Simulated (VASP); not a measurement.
# Be7Te (P4mm) in VASP: single point with PBE

Aim: the single point of Be7Te with PBE.

All numbers are computed with VASP 6.6.1; they aren't measurements. Logs are shortened: lines on timing, memory, paths and dates and some standing lists are left out, and cuts for length are marked.

## 1. The cell of the first run

It takes space group P4mm (No. 99, tetragonal). The conventional cell has a = 4.231 Å, b = 4.231 Å, c = 6.417 Å, α = 90.00°, β = 90.00°, γ = 90.00°. Within 2.8 Å of Be (site symmetry m) lie 7 Be at 2.11 to 2.23 Å and 1 Te at 2.51 Å. Within 2.8 Å of Be (site symmetry 2mm) lie 6 Be at 2.12 to 2.20 Å. Within 2.8 Å of Be (site symmetry 4mm) lie 8 Be at 2.12 to 2.23 Å and 1 Te at 2.75 Å. Te (site symmetry 4mm) has 5 Be at 2.51 to 2.75 Å within 3.3 Å.

The cell was generated, and may not be a known phase.

## 2. Single point, PBE

The input, INCAR:

```
PREC = Accurate
ENCUT = 600
EDIFF = 1E-6
ISMEAR = 0
SIGMA = 0.2
LREAL = False
LASPH = True
NELM = 120
ALGO = Normal
ISIF = 2
LWAVE = False
LCHARG = False
GGA = PE
NBANDS = 20
GGA_COMPAT = False
```

The input, KPOINTS:

```
Automatic mesh
0
Gamma
  4 4 3
```

The input, POSCAR:

```
Be7Te
1.0
    4.2310932917      0.0000000000      0.0000000000
    0.0000000000      4.2310932917      0.0000000000
    0.0000000000      0.0000000000      6.4165863278
Be Te
7 1
Direct
    0.7492844053      0.7492844053      0.2262600813
    0.2507155947      0.2507155947      0.2262600813
    0.2507155947      0.7492844053      0.2262600813
    0.7492844053      0.2507155947      0.2262600813
    0.5000000000      0.0000000000      0.9750427701
    0.0000000000      0.5000000000      0.9750427701
    0.0000000000      0.0000000000     -0.0314751958
    0.0000000000      0.0000000000      0.5399948103
```

Potentials or basis: VASP PAW PBE potentials, release 64 (Be, Te).

Run with:

```bash
$ cat potpaw_PBE.64/Be/POTCAR potpaw_PBE.64/Te/POTCAR > POTCAR
$ mpirun -np 1 vasp_std > vasp.out
```

OUTCAR:

```text
PREC = Accurate
   ENCUT = 600
   EDIFF = 1E-6
   ISMEAR = 0
   LREAL = False
   LASPH = True
   NELM = 120
   ISIF = 2
   GGA = PE

 ion  position               nearest neighbor table
   1  0.749  0.749  0.226-   3 2.11   4 2.11   3 2.12   4 2.12   5 2.20   6 2.20   7 2.23   8 2.51

   2  0.251  0.251  0.226-   3 2.11   4 2.11   3 2.12   4 2.12   5 2.20   6 2.20   7 2.23   8 2.51

   3  0.251  0.749  0.226-   1 2.11   2 2.11   2 2.12   1 2.12   6 2.20   5 2.20   7 2.23   8 2.51

   4  0.749  0.251  0.226-   1 2.11   2 2.11   2 2.12   1 2.12   6 2.20   5 2.20   7 2.23   8 2.51

   5  0.500  0.000  0.975-   7 2.12   7 2.12   3 2.20   4 2.20   1 2.20   2 2.20
   6  0.000  0.500  0.975-   7 2.12   7 2.12   3 2.20   4 2.20   1 2.20   2 2.20
   7  0.000  0.000  0.969-   5 2.12   6 2.12   6 2.12   5 2.12   1 2.23   2 2.23   3 2.23   4 2.23
                             8 2.75
   8  0.000  0.000  0.540-   1 2.51   2 2.51   3 2.51   4 2.51   7 2.75

  LATTYP: Found a simple tetragonal cell.
 ALAT       =     4.2310932917
 C/A-ratio  =     1.5165315169

  Lattice vectors:

 A1 = (   4.2310932917,   0.0000000000,   0.0000000000)
 A2 = (   0.0000000000,   4.2310932917,   0.0000000000)
 A3 = (   0.0000000000,   0.0000000000,   6.4165863278)

Analysis of symmetry for initial positions (statically):
=====================================================================
 Subroutine PRICEL returns:
 Original cell was already a primitive cell.

 Routine SETGRP: Setting up the symmetry group for a
 simple tetragonal supercell.

 Subroutine GETGRP returns: Found  8 space group operations
 (whereof  8 operations were pure point group operations)
 out of a pool of 16 trial point group operations.

The static configuration has the point symmetry C_4v.

Analysis of symmetry for dynamics (positions and initial velocities):
=====================================================================
 Subroutine PRICEL returns:
 Original cell was already a primitive cell.

 Routine SETGRP: Setting up the symmetry group for a
 simple tetragonal supercell.

 Subroutine GETGRP returns: Found  8 space group operations
 (whereof  8 operations were pure point group operations)
 out of a pool of 16 trial point group operations.

The dynamic configuration has the point symmetry C_4v.

 Subroutine INISYM returns: Found  8 space group operations
 (whereof  8 operations are pure point group operations),
 and found     1 'primitive' translations

----------------------------------------------------------------------------------------

                                     Primitive cell

  volume of cell :     114.8707

  direct lattice vectors                    reciprocal lattice vectors
     4.231093292  0.000000000  0.000000000     0.236345533  0.000000000  0.000000000
     0.000000000  4.231093292  0.000000000     0.000000000  0.236345533  0.000000000
     0.000000000  0.000000000  6.416586328     0.000000000  0.000000000  0.155846107

  length of vectors
     4.231093292  4.231093292  6.416586328     0.236345533  0.236345533  0.155846107

  position of ions in fractional coordinates (direct lattice)
     0.749284405  0.749284405  0.226260081
     0.250715595  0.250715595  0.226260081
     0.250715595  0.749284405  0.226260081
     0.749284405  0.250715595  0.226260081
     0.500000000  0.000000000  0.975042770
     0.000000000  0.500000000  0.975042770
     0.000000000  0.000000000  0.968524804
     0.000000000  0.000000000  0.539994810

  ion indices of the primitive-cell ions
   primitive index   ion index
                 1           1
                 2           2
                 3           3
                 4           4
                 5           5
                 6           6
                 7           7
                 8           8

----------------------------------------------------------------------------------------

 KPOINTS: Automatic mesh

Automatic generation of k-mesh.
 Grid dimensions read from file:
 generate k-points for:    4    4    3

 Generating k-lattice:

  Cartesian coordinates                     Fractional coordinates (reciprocal lattice)
     0.059086383  0.000000000  0.000000000     0.250000000  0.000000000  0.000000000
     0.000000000  0.059086383  0.000000000     0.000000000  0.250000000  0.000000000
     0.000000000  0.000000000  0.051948702     0.000000000  0.000000000  0.333333333

  Length of vectors
     0.059086383  0.059086383  0.051948702

  Shift w.r.t. Gamma in fractional coordinates (k-lattice)
     0.000000000  0.000000000  0.000000000

 Subroutine IBZKPT returns following result:
 ===========================================

 Found     12 irreducible k-points:

 Following reciprocal coordinates:
            Coordinates               Weight
  0.000000  0.000000  0.000000      1.000000
  0.250000  0.000000  0.000000      4.000000
  0.500000  0.000000  0.000000      2.000000
  0.250000  0.250000  0.000000      4.000000
  0.500000  0.250000  0.000000      4.000000
  0.500000  0.500000  0.000000      1.000000
  0.000000  0.000000  0.333333      2.000000
  0.250000  0.000000  0.333333      8.000000
  0.500000  0.000000  0.333333      4.000000
  0.250000  0.250000  0.333333      8.000000
  0.500000  0.250000  0.333333      8.000000
  0.500000  0.500000  0.333333      2.000000
   k-points           NKPTS =     12   k-points in BZ     NKDIM =     12   number of bands    NBANDS=     20
   number of dos      NEDOS =    301   number of ions     NIONS =      8
   total plane-waves  NPLWV =  69984
   dimension x,y,z NGX =    36 NGY =   36 NGZ =   54
   dimension x,y,z NGXF=    72 NGYF=   72 NGZF=  108
   ions per type =               7   1
   NGX,Y,Z   is equivalent  to a cutoff of  14.14, 14.14, 13.99 a.u.
   NGXF,Y,Z  is equivalent  to a cutoff of  28.29, 28.29, 27.98 a.u.
 SYSTEM =  unknown system
   PREC   = accura    normal or accurate (medium, high low for compatibility)
   ISTART =      0    job   : 0-new  1-cont  2-samecut
   ICHARG =      2    charge: 1-file 2-atom 10-const
   ISPIN  =      1    spin polarized calculation?
   LNONCOLLINEAR =      F non collinear calculations
   LSORBIT =      F    spin-orbit coupling
   LASPH  =      T    aspherical Exc in radial PAW
   ENCUT  =  600.0 eV  44.10 Ry    6.64 a.u.   8.45  8.45 12.82*2*pi/ulx,y,z
   NELM   =    120;   NELMIN=  2; NELMDL= -5     # of ELM steps
   EDIFF  = 0.1E-05   stopping-criterion for ELM
   LREAL  =      F    real-space projection
[... 7 lines left out ...]
   TEBEG  =    0.0;   TEEND  =   0.0 temperature during run
   PSTRESS=    0.0 pullay stress
   NELECT =      20.0000    total number of electrons
   NUPDOWN=      -1.0000    fix difference up-down
   EMIN   =  10.00;   EMAX   =-10.00  energy-range for DOS
   EFERMI =   0.00;   METHOD = LEGACY
   ISMEAR =     0;   SIGMA  =   0.20  broadening in eV -4-tet -1-fermi 0-gaus
   EFERMI_NEDOS =   21; number of points for ismear=-14 and -15
   IALGO  =     38    algorithm
   IMIX   =      4    mixing-type and parameters
     AMIX     =   0.40;   BMIX     =  1.00
     AMIX_MAG =   1.60;   BMIX_MAG =  1.00
  volume/ion in A,a.u.               =      14.36        96.90
  Fermi-wavevector in a.u.,A,eV,Ry     =   0.914145  1.727484 11.369859  0.835661
  Thomas-Fermi vector in A             =   2.038738
   LORBIT       =      0    0 simple, 1 ext, 2 COOP (PROOUT), +10 PAW based schemes
   GGA     = PE    functional components
   LHFCALC =     F    Hartree Fock is set to
   AEXX    =    0.0000 exact exchange contribution
   IVDW    =     0    specifies the selected vdW correction
   LEPSILON=     F    determine dielectric tensor
   LRPA    =     F    only Hartree local field effects (RPA)
 non-spin polarized calculation
 Gauss-broadening in eV      SIGMA  =   0.20
  energy-cutoff  :      600.00
  volume of cell :      114.87
 maximum number of plane-waves:      3857
 NGX is ok and might be reduce to    36

 number of electron      19.9999999 magnetization

 Free energy of the ion-electron system (eV)
  ---------------------------------------------------
  ext. energy  EPLUGINS =         0.00000000
  ---------------------------------------------------
  free energy    TOTEN  =       -25.56982075 eV

  energy without entropy =      -25.52789774  energy(sigma->0) =      -25.54885925

 E-fermi :   3.9822     XC(G=0):  -8.9438

 val. band max:        3.8738111414   @ k =   0.5000   0.2500   0.3333
 cond. band min:       4.0400349134   @ k =   0.2500   0.0000   0.0000
 fundamental gap:      0.1662237721
 Fermi energy:         3.9821901635

 k-point     1 :       0.0000    0.0000    0.0000
  band No.  band energies     occupation
      1      -7.9188      2.00000
      2      -4.3484      2.00000
      3      -1.8688      2.00000
      4      -0.0500      2.00000
      5       0.4034      2.00000
      6       1.0283      2.00000
[... 12 lines left out ...]
     19      10.1428      0.00000
     20      10.9754      0.00000

 k-point     2 :       0.2500    0.0000    0.0000
  band No.  band energies     occupation
      1      -7.7428      2.00000
      2      -4.0588      2.00000
      3      -1.8291      2.00000
      4      -1.5214      2.00000
      5       0.6166      2.00000
      6       1.2734      2.00000
[... 12 lines left out ...]
     19       9.6361      0.00000
     20      10.3431      0.00000
[... 189 lines left out ...]
      3      -2.8125      2.00000
      4      -0.8360      2.00000
      5      -0.1154      2.00000
      6       0.5718      2.00000
[... 12 lines left out ...]
     19      10.4441      0.00000
     20      11.0343      0.00000

 k-point    12 :       0.5000    0.5000    0.3333
  band No.  band energies     occupation
      1      -7.1673      2.00000
      2      -2.7489      2.00000
      3      -2.1732      2.00000
      4      -2.1732      2.00000
      5      -0.7118      2.00000
      6       0.4061      2.00000
[... 12 lines left out ...]
     19      10.0009      0.00000
     20      11.0937      0.00000

------------------------ aborting loop because EDIFF is reached ----------------------------------------

  FORCE on cell =-STRESS in cart. coord.  units (eV):
  Direction    XX          YY          ZZ          XY          YZ          ZX
  --------------------------------------------------------------------------------------
  -------------------------------------------------------------------------------------
  Total        0.1125688      0.1125688      0.6387803      0.0000000      0.0000000      0.0000000
  in kB        1.5700717      1.5700717      8.9094898      0.0000000      0.0000000      0.0000000
  external PRESSURE =       4.0165444 kB  Pullay stress =       0.0000000 kB

 VOLUME and BASIS-vectors are now :
 -----------------------------------------------------------------------------
  energy-cutoff  :      600.00
  volume of cell :      114.87
      direct lattice vectors                 reciprocal lattice vectors
     4.231093292  0.000000000  0.000000000     0.236345533  0.000000000  0.000000000
     0.000000000  4.231093292  0.000000000     0.000000000  0.236345533  0.000000000
     0.000000000  0.000000000  6.416586328     0.000000000  0.000000000  0.155846107

 POSITION                                       TOTAL-FORCE (eV/Angst)
 -----------------------------------------------------------------------------------
      3.17029      3.17029      1.45182        -0.017728     -0.017728      0.011081
      1.06080      1.06080      1.45182         0.017728      0.017728      0.011081
      1.06080      3.17029      1.45182         0.017728     -0.017728      0.011081
      3.17029      1.06080      1.45182        -0.017728      0.017728      0.011081
      2.11555      0.00000      6.25645        -0.000000     -0.000000     -0.037358
      0.00000      2.11555      6.25645        -0.000000      0.000000     -0.037358
      0.00000      0.00000      6.21462        -0.000000      0.000000      0.013182
      0.00000      0.00000      3.46492        -0.000000      0.000000      0.017210
 -----------------------------------------------------------------------------------
    total drift:                                0.000000     -0.000000      0.000194

  FREE ENERGIE OF THE ION-ELECTRON SYSTEM (eV)
  ---------------------------------------------------
  free  energy   TOTEN  =       -25.5698207537 eV

  energy  without entropy=      -25.5278977384  energy(sigma->0) =      -25.54885925
```

Run time: 82 s. Hardware: 1 thread of Intel Xeon (Emerald Rapids), shared host; peak memory 0.25 GiB.

Results:

```
Free energy            : -25.5698 eV
Pressure               : 0.4 GPa
Largest force          : 0.037 eV/Å
Band gap on the k mesh : zero (bands 10 and 11 overlap by 1.10 eV)
```

Forces on the atoms (eV/Å):
```
Be  -0.018 -0.018  0.011
Be   0.018  0.018  0.011
Be   0.018 -0.018  0.011
Be  -0.018  0.018  0.011
Be   0.000  0.000 -0.037
Be   0.000  0.000 -0.037
Be   0.000  0.000  0.013
Te   0.000  0.000  0.017
```

Stress tensor (GPa, compression positive):
```
0.16 0.00 0.00
0.00 0.16 0.00
0.00 0.00 0.89
```

Levels at points of the mesh, in eV from the Fermi level:
```
           k point  band 7  band 8  band 9  band 10  band 11  band 12  band 13  band 14
(0.00, 0.00, 0.00)   -2.95   -1.37   -1.37     0.66     1.80     1.80     2.48     3.36
(0.50, 0.00, 0.00)   -2.34   -1.99   -1.56    -0.76     0.39     1.89     3.74     3.84
(0.50, 0.50, 0.00)   -2.92   -2.92   -1.05    -1.05    -0.44     3.23     3.47     4.61
```

Caveat: the k points lie up to 0.37 Å⁻¹ apart, too coarse for converged energies and pressures of a metal; spin-orbit coupling is left out, which moves the levels of the heavy elements.

The gap in the log of VASP goes by the Fermi energy; the results here count the filled bands.